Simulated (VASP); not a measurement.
Runs of VASP 6.6.1 on TiC. The structure is that of space group Fm-3m (No. 225), or close to it. The cells are those of the table. 

```csv
task,cell,gap on the mesh (eV),pressure (GPa)
electric field gradients,"a = 3.091, b = 3.091, c = 3.122 Å, angles 59.7, 59.7, 60.7°, 2 atoms",none,(a)
single point,"a = 3.091, b = 3.091, c = 3.122 Å, angles 59.7, 59.7, 60.7°, 2 atoms",none,-14.6
electric field gradients,"a = 3.045 Å, angles 60.7°, 2 atoms",none,-5.9
single point,"a = 3.030, b = 3.030, c = 2.999 Å, angles 60.3, 60.3, 59.3°, 2 atoms",none,4.8
single point,"a = 3.045 Å, angles 60.7°, 2 atoms",none,-5.9
single point,"a = 3.076 Å, angles 59.3°, 2 atoms",none,-5.9
electric field gradients,"a = 3.030, b = 3.030, c = 2.999 Å, angles 60.3, 60.3, 59.3°, 2 atoms",none,4.9
```

Alike in all rows: level PBEsol; potentials or basis VASP PAW PBE potentials, release 64 (Ti_sv, C); no spin polarisation; k mesh 14 × 14 × 14; cutoff (eV) 520; smearing fermi-dirac 0.03 eV.

Fill in the values left out.

(a) -14.5.

Caveats: the PAW data sets were made with another functional, which shifts forces and pressure a little; the cell stands under tension (at least some runs); the stress differs along the axes, from -17 to -10 GPa (at least some runs); the stress differs along the axes, from -1 to 8 GPa (at least some runs).

A gap of «none» marks levels without a gap at the run's occupations.

Time and hardware: 7 timed runs behind this (inputs of 2 atoms) took 55 to 76 s of wall time each (median 64 s), on one MPI rank of Intel Xeon Platinum 8259CL (Skylake/Cascade Lake). Launch command: `mpirun -np 1 vasp_std > vasp.out`. The hosts were shared, so the times are rough.
